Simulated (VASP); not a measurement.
# FeCoC6N6 (Fm-3m) in VASP: further runs

Runs on FeCoC6N6. Level: PBE. Tasks: single point.

Program: VASP 6.6.1. These are calculated values, not measurements. Logs are shortened: lines on timing, memory, paths and dates and some standing lists are left out, and cuts for length are marked.

### Step 1. The cell of the first run

Symmetry: Fm-3m, No. 225, cubic system. Conventional cell: a = 10.215 Å, b = 10.215 Å, c = 10.215 Å, α = 90.00°, β = 90.00°, γ = 90.00°. Within 2.7 Å of Fe (site symmetry m-3m) lie 6 N at 2.07 Å. Within 2.5 Å of Co (site symmetry m-3m) lie 6 C at 1.87 Å. C (site symmetry 4mm) has 1 N at 1.17 Å within 1.6 Å. Within 1.6 Å of N (site symmetry 4mm) lie 1 C at 1.17 Å.

### Step 2. Single point, PBE, collinear spin, ferromagnetic start

INCAR

```
SYSTEM = FeCoC6N6
  PREC = Accurate
  ENCUT = 520
  EDIFF = 1E-6
  ISMEAR = 0
  SIGMA = 0.1
  LREAL = .FALSE.
  LASPH = .TRUE.
  NELM = 150
  ALGO = Normal
  ISIF = 2
  LWAVE = .FALSE.
  LCHARG = .FALSE.
  ISPIN = 2
  MAGMOM = 4 3 0 0 0 0 0 0 0 0 0 0 0 0
  LORBIT = 11
  LMAXMIX = 4
  GGA = PE
  NBANDS = 52
```

KPOINTS

```
Automatic mesh
0
G
  4 4 4
  0 0 0
```

POSCAR

```
FeCoC6N6
1.0
    0.0000000000      5.1074064858      5.1074064858
    5.1074064858      0.0000000000      5.1074064858
    5.1074064858      5.1074064858      0.0000000000
Fe Co C N
1 1 6 6
Direct
    0.5000000000      0.5000000000      0.5000000000
    0.0000000000      0.0000000000      0.0000000000
    0.8168038698      0.1831961302      0.1831961302
    0.1831961302      0.8168038698      0.1831961302
    0.1831961302      0.1831961302      0.8168038698
    0.1831961302      0.8168038698      0.8168038698
    0.8168038698      0.1831961302      0.8168038698
    0.8168038698      0.8168038698      0.1831961302
    0.7026454303      0.2973545697      0.2973545697
    0.2973545697      0.7026454303      0.2973545697
    0.2973545697      0.2973545697      0.7026454303
    0.2973545697      0.7026454303      0.7026454303
    0.7026454303      0.2973545697      0.7026454303
    0.7026454303      0.7026454303      0.2973545697
```

Potentials or basis: VASP PAW PBE potentials, release 64 (Fe, Co, C, N).

Launch:

```sh
$ cat potpaw_PBE.64/Fe/POTCAR potpaw_PBE.64/Co/POTCAR potpaw_PBE.64/C/POTCAR potpaw_PBE.64/N/POTCAR > POTCAR
$ mpirun -np 1 vasp_std > vasp.out
```

OUTCAR:

```text
SYSTEM = FeCoC6N6
   PREC = Accurate
   ENCUT = 520
   EDIFF = 1E-6
   ISMEAR = 0
   LREAL = .FALSE.
   LASPH = .TRUE.
   NELM = 150
   ISIF = 2
   ISPIN = 2
   LORBIT = 11
   GGA = PE

 ion  position               nearest neighbor table
   1  0.500  0.500  0.500-   9 2.07  10 2.07  11 2.07  12 2.07  13 2.07  14 2.07
   2  0.000  0.000  0.000-   3 1.87   4 1.87   5 1.87   6 1.87   7 1.87   8 1.87
   3  0.817  0.183  0.183-   9 1.17   2 1.87
   4  0.183  0.817  0.183-  10 1.17   2 1.87
   5  0.183  0.183  0.817-  11 1.17   2 1.87
   6  0.183  0.817  0.817-  12 1.17   2 1.87
   7  0.817  0.183  0.817-  13 1.17   2 1.87
   8  0.817  0.817  0.183-  14 1.17   2 1.87
   9  0.703  0.297  0.297-   3 1.17   1 2.07
  10  0.297  0.703  0.297-   4 1.17   1 2.07
  11  0.297  0.297  0.703-   5 1.17   1 2.07
  12  0.297  0.703  0.703-   6 1.17   1 2.07
  13  0.703  0.297  0.703-   7 1.17   1 2.07
  14  0.703  0.703  0.297-   8 1.17   1 2.07

  LATTYP: Found a face centered cubic cell.
 ALAT       =    10.2148129716

  Lattice vectors:

 A1 = (   0.0000000000,   5.1074064858,   5.1074064858)
 A2 = (   5.1074064858,   0.0000000000,   5.1074064858)
 A3 = (   5.1074064858,   5.1074064858,   0.0000000000)

Analysis of symmetry for initial positions (statically):
=====================================================================
 Subroutine PRICEL returns:
 Original cell was already a primitive cell.

 Routine SETGRP: Setting up the symmetry group for a
 face centered cubic supercell.

 Subroutine GETGRP returns: Found 48 space group operations
 (whereof 48 operations were pure point group operations)
 out of a pool of 48 trial point group operations.

The static configuration has the point symmetry O_h .

Analysis of symmetry for dynamics (positions and initial velocities):
=====================================================================
 Subroutine PRICEL returns:
 Original cell was already a primitive cell.

 Routine SETGRP: Setting up the symmetry group for a
 face centered cubic supercell.

 Subroutine GETGRP returns: Found 48 space group operations
 (whereof 48 operations were pure point group operations)
 out of a pool of 48 trial point group operations.

The dynamic configuration has the point symmetry O_h .

Analysis of structural, dynamic, and magnetic symmetry:
=====================================================================
[... 572 lines left out ...]
     46       3.6926      0.00000
     47       3.7192      0.00000
 Fermi energy:        -2.1475406478

 spin component 2

 k-point     1 :       0.0000    0.0000    0.0000
  band No.  band energies     occupation
      1     -19.1386      1.00000
      2     -18.8774      1.00000
      3     -18.8774      1.00000
      4     -18.8774      1.00000
      5     -18.7951      1.00000
      6     -18.7951      1.00000
[... 389 lines left out ...]
     46       3.7027      0.00000
     47       3.7250      0.00000
 [bands above 47 left out]

------------------------ aborting loop because EDIFF is reached ----------------------------------------

  FORCE on cell =-STRESS in cart. coord.  units (eV):
  Direction    XX          YY          ZZ          XY          YZ          ZX
  --------------------------------------------------------------------------------------
  -------------------------------------------------------------------------------------
  Total       -7.3068060     -7.3068060     -7.3068060     -0.0000000     -0.0000000      0.0000000
  in kB      -43.9346215    -43.9346215    -43.9346215     -0.0000000     -0.0000000      0.0000000
  external PRESSURE =     -43.9346215 kB  Pullay stress =       0.0000000 kB

 VOLUME and BASIS-vectors are now :
 -----------------------------------------------------------------------------
  energy-cutoff  :      520.00
  volume of cell :      266.46
      direct lattice vectors                 reciprocal lattice vectors
     0.000000000  5.107406486  5.107406486    -0.097897044  0.097897044  0.097897044
     5.107406486  0.000000000  5.107406486     0.097897044 -0.097897044  0.097897044
     5.107406486  5.107406486  0.000000000     0.097897044  0.097897044 -0.097897044

 POSITION                                       TOTAL-FORCE (eV/Angst)
 -----------------------------------------------------------------------------------
      5.10741      5.10741      5.10741         0.000000      0.000000      0.000000
      0.00000      0.00000      0.00000         0.000000      0.000000      0.000000
      1.87131      5.10741      5.10741         0.009222      0.000000      0.000000
      5.10741      1.87131      5.10741         0.000000      0.009222      0.000000
      5.10741      5.10741      1.87131         0.000000      0.000000      0.009222
      8.34350      5.10741      5.10741        -0.009222      0.000000      0.000000
      5.10741      8.34350      5.10741         0.000000     -0.009222      0.000000
      5.10741      5.10741      8.34350         0.000000      0.000000     -0.009222
      3.03742      5.10741      5.10741         1.684824      0.000000      0.000000
      5.10741      3.03742      5.10741         0.000000      1.684824      0.000000
      5.10741      5.10741      3.03742         0.000000      0.000000      1.684824
      7.17739      5.10741      5.10741        -1.684824      0.000000      0.000000
      5.10741      7.17739      5.10741         0.000000     -1.684824      0.000000
      5.10741      5.10741      7.17739         0.000000      0.000000     -1.684824
 -----------------------------------------------------------------------------------
    total drift:                                0.000000      0.000000      0.000000

  FREE ENERGIE OF THE ION-ELECTRON SYSTEM (eV)
  ---------------------------------------------------
  free  energy   TOTEN  =      -115.2361059304 eV

  energy  without entropy=     -115.1641605225  energy(sigma->0) =     -115.20013323

 total charge

# of ion       s       p       d       tot
------------------------------------------
    1        0.328   0.500   5.988   6.816
    2        0.556   1.069   7.420   9.044
    3        0.945   1.635   0.000   2.580
    4        0.945   1.635   0.000   2.580
    5        0.945   1.635   0.000   2.580
    6        0.945   1.635   0.000   2.580
    7        0.945   1.635   0.000   2.580
    8        0.945   1.635   0.000   2.580
    9        1.288   2.580   0.000   3.869
   10        1.288   2.580   0.000   3.869
   11        1.288   2.580   0.000   3.869
   12        1.288   2.580   0.000   3.869
   13        1.288   2.580   0.000   3.869
   14        1.288   2.580   0.000   3.869
--------------------------------------------------
tot         14.283  26.863  13.408  54.554

 magnetization (x)

# of ion       s       p       d       tot
------------------------------------------
    1        0.004   0.006   0.876   0.886
    2       -0.000  -0.001   0.072   0.070
    3        0.000   0.005   0.000   0.005
    4        0.000   0.005   0.000   0.005
    5        0.000   0.005   0.000   0.005
    6        0.000   0.005   0.000   0.005
    7        0.000   0.005   0.000   0.005
    8        0.000   0.005   0.000   0.005
    9       -0.003  -0.004   0.000  -0.007
   10       -0.003  -0.004   0.000  -0.007
   11       -0.003  -0.004   0.000  -0.007
   12       -0.003  -0.004   0.000  -0.007
   13       -0.003  -0.004   0.000  -0.007
   14       -0.003  -0.004   0.000  -0.007
--------------------------------------------------
tot         -0.011   0.010   0.948   0.947
```

stdout:

```text
POSCAR found type information on POSCAR FeCoC N
 POSCAR found :  4 types and      14 ions
 scaLAPACK will be used
 LDA part: xc-table for (Slater+PW92), standard interpolation
 POSCAR, INCAR and KPOINTS ok, starting setup
 FFT: planning ... GRIDC
 FFT: planning ... GRID_SOFT
 FFT: planning ... GRID
 WAVECAR not read
 entering main loop
```

Wall time 13 min (1 thread of Intel Xeon 8259CL, shared host); peak memory 0.63 GiB.

Results:

```yaml
Free_energy: -115.2361 eV
Pressure: -4.4 GPa
Largest_force: 1.685 eV/Å
Band_gap_on_the_k_mesh: zero (filled and empty bands overlap)
Net_moment: 1.00 μB per cell
Site_moments: Fe +0.89; Co +0.07; C +0.01; N -0.01 μB
Valence_electrons_inside_the_program's_atomic_spheres: Fe 6.82; Co 9.04; C 2.58; N 3.87
```

Forces on the atoms (eV/Å):
```
Fe   0.000  0.000  0.000
Co   0.000  0.000  0.000
C    0.009  0.000  0.000
C    0.000  0.009  0.000
C    0.000  0.000  0.009
C   -0.009  0.000  0.000
C    0.000 -0.009  0.000
C    0.000  0.000 -0.009
N    1.685  0.000  0.000
N    0.000  1.685  0.000
N    0.000  0.000  1.685
N   -1.685  0.000  0.000
N    0.000 -1.685  0.000
N    0.000  0.000 -1.685
```

Caveat: the cell stands under tension; forces of over 1 eV/Å act on the atoms, so gaps and moduli don't describe the material at rest.

### Step 3. Single point, PBE, collinear spin, ferromagnetic start

This run uses another cell than the first one, of 19.14 Å³/atom.

INCAR

```
SYSTEM = FeCoC6N6
PREC = Accurate
ENCUT = 520
EDIFF = 1E-7
ISMEAR = 0
SIGMA = 0.1
LREAL = .FALSE.
LASPH = .TRUE.
NELM = 150
ALGO = Normal
ISIF = 2
LWAVE = .FALSE.
LCHARG = .FALSE.
ISPIN = 2
MAGMOM = 4 3 0 0 0 0 0 0 0 0 0 0 0 0
LORBIT = 11
LMAXMIX = 4
GGA = PE
NBANDS = 52
```

KPOINTS

```
regular mesh
0
G
  4 4 4
  0 0 0
```

POSCAR

```
FeCoC6N6
1.0
    0.0000000000      5.1170000000      5.1170000000
    5.1170000000      0.0000000000      5.1170000000
    5.1170000000      5.1170000000      0.0000000000
Fe Co C N
1 1 6 6
Direct
    0.5000000000      0.5000000000      0.5000000000
    0.0000000000      0.0000000000      0.0000000000
    0.8126832100      0.1873167900      0.1873167900
    0.1873167900      0.8126832100      0.1873167900
    0.1873167900      0.1873167900      0.8126832100
    0.1873167900      0.8126832100      0.8126832100
    0.8126832100      0.1873167900      0.8126832100
    0.8126832100      0.8126832100      0.1873167900
    0.6983584100      0.3016415900      0.3016415900
    0.3016415900      0.6983584100      0.3016415900
    0.3016415900      0.3016415900      0.6983584100
    0.3016415900      0.6983584100      0.6983584100
    0.6983584100      0.3016415900      0.6983584100
    0.6983584100      0.6983584100      0.3016415900
```

Potentials or basis: VASP PAW PBE potentials, release 64 (Fe, Co, C, N).

Launch:

```sh
$ cat potpaw_PBE.64/Fe/POTCAR potpaw_PBE.64/Co/POTCAR potpaw_PBE.64/C/POTCAR potpaw_PBE.64/N/POTCAR > POTCAR
$ mpirun -np 1 vasp_std > vasp.out
```

It took 14 min on 1 thread of Intel Xeon 8259CL, shared host; peak memory 0.63 GiB.

The run converged. Its results:

| Item | Value |
| --- | --- |
| Free energy | -115.5091 eV |
| Pressure | -5.9 GPa |
| Largest force | 0.964 eV/Å |
| Band gap on the k mesh | zero (filled and empty bands overlap) |
| Net moment | 1.00 μB per cell |
| Site moments | Fe +0.88; Co +0.07; C +0.01; N -0.01 μB |
| Valence electrons inside the program's atomic spheres | Fe 6.95; Co 8.79; C 2.56; N 3.87 |

Forces in eV/Å, atoms in the order of the input:
```
Fe   0.000  0.000  0.000
Co   0.000  0.000  0.000
C   -0.208  0.000  0.000
C    0.000 -0.208  0.000
C    0.000  0.000 -0.208
C    0.208  0.000  0.000
C    0.000  0.208  0.000
C    0.000  0.000  0.208
N    0.964  0.000  0.000
N    0.000  0.964  0.000
N    0.000  0.000  0.964
N   -0.964  0.000  0.000
N    0.000 -0.964  0.000
N    0.000  0.000 -0.964
```

Levels at points of the mesh, in eV from the Fermi level:
Spin up:
```csv
k point,band 32,band 33,band 34,band 35,band 36,band 37,band 38,band 39,band 40,band 41
"(0.00, 0.00, 0.00)",-1.88,-1.88,-0.62,-0.62,-0.62,1.09,1.09,3.29,3.29,4.75
"(0.50, 0.00, 0.00)",-1.06,-1.06,-0.95,-0.95,-0.89,1.41,1.41,3.05,3.05,4.75
"(0.50, 0.50, 0.00)",-0.90,-0.90,-0.84,-0.84,-0.63,1.09,1.29,2.99,3.32,4.76
```
Spin down:
| k point | band 33 | band 34 | band 35 | band 36 | band 37 | band 38 |
| --- | --- | --- | --- | --- | --- | --- |
| (0.00, 0.00, 0.00) | -1.54 | 0.02 | 0.02 | 0.02 | 1.50 | 1.50 |
| (0.50, 0.00, 0.00) | -0.99 | -0.10 | -0.10 | -0.07 | 1.83 | 1.83 |
| (0.50, 0.50, 0.00) | -0.84 | 0.01 | 0.01 | 0.02 | 1.50 | 1.73 |

Caveat: the cell stands under tension.
